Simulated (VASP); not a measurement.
Crystal: Al.

```
Al
1.0
     0.00000    2.02481    2.02481
     2.02481    0.00000    2.02481
     2.02481    2.02481    0.00000
Al
1
Direct
  0.00000 0.00000 0.00000
```

| Property | Result |
| --- | --- |
| Program | VASP 6.6.1 |
| Task | relaxation of cell and atoms |
| Functional | PBEsol |
| Potentials or basis | VASP PAW PBE potentials, release 64 (Al) |
| Cutoff | 600 eV |
| k mesh | 24 × 24 × 24 |
| Occupations | fermi-dirac, width 0.05 eV |
| Spin | no spin polarisation |

At the start: pressure -2.0 GPa; volume 16.60 Å³/atom.

Q: Where does the relaxation end?

A: Over 3 steps the energy falls by 2.7 meV/atom and the volume is 16.18 Å³/atom (-2.6 %); space group Fm-3m (No. 225, to 0.1 Å) before and after.

Step by step:
| step | energy change (eV) | largest force (eV/Å) | pressure (GPa) | volume (Å³) |
| --- | --- | --- | --- | --- |
| 1 | 0.0000 | 0.0000 | -1.99 | 16.60 |
| 2 | -0.0026 | 0.0000 | 0.34 | 16.11 |
| 3 | -0.0027 | 0.0000 | 0.00 | 16.18 |

Final structure:
```
CELL_PARAMETERS angstrom
0.00000 2.00743 2.00743
2.00743 0.00000 2.00743
2.00743 2.00743 0.00000
ATOMIC_POSITIONS crystal
Al 0.00000 0.00000 0.00000
```

Caveat: the PAW data sets were made with another functional, which shifts forces and pressure a little.

The PBEsol cell relaxation behind this needed 2.2 min on one MPI rank of Intel Xeon 8259CL. Launch command: `mpirun -np 1 vasp_std > vasp.out`. The host was shared, so the time is rough.
